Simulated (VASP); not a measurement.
# Mo4N in VASP: single point with PBEsol

Aim: the single point of Mo4N with PBEsol.

All numbers are computed with VASP 6.6.1; they aren't measurements. Logs are shortened: lines on timing, memory, paths and dates and some standing lists are left out, and cuts for length are marked.

### 1 The cell of the first run

The cell holds a slab with vacuum, 5 atoms: a = 3.129 Å, b = 3.129 Å, c = 20.043 Å, α = 90.00°, β = 90.00°, γ = 90.00°.

### 2 Single point, PBEsol

The input, INCAR:

```
ALGO = Normal
DIPOL = 0.5 0.5 0.348
EDIFF = 1E-6
ENCUT = 520
GGA = PS
IDIPOL = 3
ISIF = 2
ISMEAR = 0
LASPH = True
LCHARG = False
LDIPOL = True
LREAL = False
LWAVE = False
NBANDS = 38
NELM = 60
PREC = Accurate
SIGMA = 0.1
```

The input, KPOINTS:

```
k-points
0
Gamma
  9 9 1
```

The input, POSCAR:

```
Mo4N
1.0
    3.1294301619      0.0000000000      0.0000000000
    0.0000000000      3.1294301619      0.0000000000
    0.0000000000      0.0000000000     20.0433475232
Mo N
4 1
Direct
    0.5000000000      0.5000000000      0.1995674622
    0.0000000000      0.0000000000      0.2776340167
    0.5000000000      0.5000000000      0.3579998484
    0.0000000000      0.0000000000      0.4262435461
    0.0000000000      0.5000000000      0.4768286510
```

Potentials or basis: VASP PAW PBE potentials, release 64 (Mo_sv, N).

Launch:

```console
> cat potpaw_PBE.64/Mo_sv/POTCAR potpaw_PBE.64/N/POTCAR > POTCAR
> mpirun -np 1 vasp_std > vasp.out
```

OUTCAR:

```text
EDIFF = 1E-6
   ENCUT = 520
   GGA = PS
   ISIF = 2
   ISMEAR = 0
   LASPH = True
   LREAL = False
   NELM = 60
   PREC = Accurate

 ion  position               nearest neighbor table
   1  0.500  0.500  0.200-   2 2.71   2 2.71   2 2.71   2 2.71   3 3.18
   2  0.000  0.000  0.278-   1 2.71   1 2.71   1 2.71   1 2.71   3 2.74   3 2.74   3 2.74   3 2.74
                             4 2.98
   3  0.500  0.500  0.358-   4 2.60   4 2.60   4 2.60   4 2.60   2 2.74   2 2.74   2 2.74   2 2.74
                             1 3.18
   4  0.000  0.000  0.426-   5 1.86   5 1.86   3 2.60   3 2.60   3 2.60   3 2.60   2 2.98
   5  0.000  0.500  0.477-   4 1.86   4 1.86

  LATTYP: Found a simple tetragonal cell.
 ALAT       =     3.1294301619
 C/A-ratio  =     6.4047914433

  Lattice vectors:

 A1 = (   3.1294301619,   0.0000000000,   0.0000000000)
 A2 = (   0.0000000000,   3.1294301619,   0.0000000000)
 A3 = (   0.0000000000,   0.0000000000,  20.0433475232)

Analysis of symmetry for initial positions (statically):
=====================================================================
 Subroutine PRICEL returns:
 Original cell was already a primitive cell.

 Routine SETGRP: Setting up the symmetry group for a
 simple tetragonal supercell.

 Subroutine GETGRP returns: Found  4 space group operations
 (whereof  4 operations were pure point group operations)
 out of a pool of 16 trial point group operations.

The static configuration has the point symmetry C_2v.

Analysis of symmetry for dynamics (positions and initial velocities):
=====================================================================
 Subroutine PRICEL returns:
 Original cell was already a primitive cell.

 Routine SETGRP: Setting up the symmetry group for a
 simple tetragonal supercell.

 Subroutine GETGRP returns: Found  4 space group operations
 (whereof  4 operations were pure point group operations)
 out of a pool of 16 trial point group operations.

The dynamic configuration has the point symmetry C_2v.

 Subroutine INISYM returns: Found  4 space group operations
 (whereof  4 operations are pure point group operations),
 and found     1 'primitive' translations

----------------------------------------------------------------------------------------

                                     Primitive cell

  volume of cell :     196.2912

  direct lattice vectors                    reciprocal lattice vectors
     3.129430162  0.000000000  0.000000000     0.319546994  0.000000000  0.000000000
     0.000000000  3.129430162  0.000000000     0.000000000  0.319546994  0.000000000
[... 102 lines left out ...]
   NUPDOWN=      -1.0000    fix difference up-down
   EMIN   =  10.00;   EMAX   =-10.00  energy-range for DOS
   EFERMI =   0.00;   METHOD = LEGACY
   ISMEAR =     0;   SIGMA  =   0.10  broadening in eV -4-tet -1-fermi 0-gaus
   EFERMI_NEDOS =   21; number of points for ismear=-14 and -15
   IALGO  =     38    algorithm
   IMIX   =      4    mixing-type and parameters
     AMIX     =   0.40;   BMIX     =  1.00
     AMIX_MAG =   1.60;   BMIX_MAG =  1.00
  volume/ion in A,a.u.               =      39.26       264.93
  Fermi-wavevector in a.u.,A,eV,Ry     =   1.108880  2.095479 16.729923  1.229615
  Thomas-Fermi vector in A             =   2.245413
   LORBIT       =      0    0 simple, 1 ext, 2 COOP (PROOUT), +10 PAW based schemes
   GGA     = PS    functional components
   LHFCALC =     F    Hartree Fock is set to
   AEXX    =    0.0000 exact exchange contribution
   IVDW    =     0    specifies the selected vdW correction
   LEPSILON=     F    determine dielectric tensor
   LRPA    =     F    only Hartree local field effects (RPA)
 non-spin polarized calculation
 Gauss-broadening in eV      SIGMA  =   0.10
  energy-cutoff  :      520.00
  volume of cell :      196.29
 maximum number of plane-waves:      5322
   NGX = 11   NGY = 11   NGZ = 75

 dipolmoment           0.000000      0.000000     -0.001288 electrons x Angstroem

 number of electron      60.9999996 magnetization

 dipolmoment           0.000000      0.000000      0.125917 electrons x Angstroem

 Free energy of the ion-electron system (eV)
  ---------------------------------------------------
  ext. energy  EPLUGINS =         0.00000000
  ---------------------------------------------------
  free energy    TOTEN  =       -51.62527623 eV

  energy without entropy =      -51.60515886  energy(sigma->0) =      -51.61521755

 E-fermi :   0.8379     XC(G=0):  -5.6463

 val. band max:        0.8376074137   @ k =   0.0000   0.0000   0.0000
 cond. band min:       0.8442969557   @ k =  -0.1111   0.4444   0.0000
 fundamental gap:      0.0066895421
 Fermi energy:         0.8379494776

 k-point     1 :       0.0000    0.0000    0.0000
  band No.  band energies     occupation
      1     -60.2484      2.00000
      2     -60.0546      2.00000
      3     -59.8049      2.00000
      4     -59.7260      2.00000
      5     -34.6856      2.00000
      6     -34.5508      2.00000
[... 973 lines left out ...]
     37       3.1199      0.00000
     38       3.3947      0.00000

 [... further k-points ...]

------------------------ aborting loop because EDIFF is reached ----------------------------------------

 vacuum level on the upper side and lower side of the slab       (xc-potential included)         1.074        -1.269

  FORCE on cell =-STRESS in cart. coord.  units (eV):
  Direction    XX          YY          ZZ          XY          YZ          ZX
  --------------------------------------------------------------------------------------
  -------------------------------------------------------------------------------------
  Total       -0.1311052      0.7612240     -0.1977122      0.0000000      0.0000000      0.0000000
  in kB       -1.0701135      6.2132992     -1.6137757      0.0000000      0.0000000      0.0000000
  external PRESSURE =       1.1764700 kB  Pullay stress =       0.0000000 kB

 VOLUME and BASIS-vectors are now :
 -----------------------------------------------------------------------------
  energy-cutoff  :      520.00
  volume of cell :      196.29
      direct lattice vectors                 reciprocal lattice vectors
     3.129430162  0.000000000  0.000000000     0.319546994  0.000000000  0.000000000
     0.000000000  3.129430162  0.000000000     0.000000000  0.319546994  0.000000000
     0.000000000  0.000000000 20.043347523     0.000000000  0.000000000  0.049891866

 POSITION                                       TOTAL-FORCE (eV/Angst)
 -----------------------------------------------------------------------------------
      1.56472      1.56472      4.00000         0.000000      0.000000      1.951912
      0.00000      0.00000      5.56472         0.000000      0.000000     -1.553899
      1.56472      1.56472      7.17552         0.000000      0.000000     -2.934948
      0.00000      0.00000      8.54335         0.000000      0.000000      2.476882
      0.00000      1.56472      9.55724         0.000000      0.000000      0.060052
 -----------------------------------------------------------------------------------
    total drift:                                0.000000     -0.000000      0.000653

  FREE ENERGIE OF THE ION-ELECTRON SYSTEM (eV)
  ---------------------------------------------------
  free  energy   TOTEN  =       -51.6252762337 eV

  energy  without entropy=      -51.6051588593  energy(sigma->0) =      -51.61521755

 vacuum level on the upper side and lower side of the slab         7.034         4.655
```

It took 5.5 min on 1 thread of AMD EPYC 7R13, shared host; peak memory 0.36 GiB.

Results:

```yaml
Free_energy: -51.6253 eV
Largest_force: 2.935 eV/Å
Band_gap_on_the_k_mesh: zero (an odd number of electrons rules out a gap without spin polarisation)
```

Forces in eV/Å, atoms in the order of the input:
```
Mo   0.000  0.000  1.952
Mo   0.000  0.000 -1.554
Mo   0.000  0.000 -2.935
Mo   0.000  0.000  2.477
N    0.000  0.000  0.060
```

Caveat: the PAW data sets were made with another functional, which shifts forces and pressure a little.
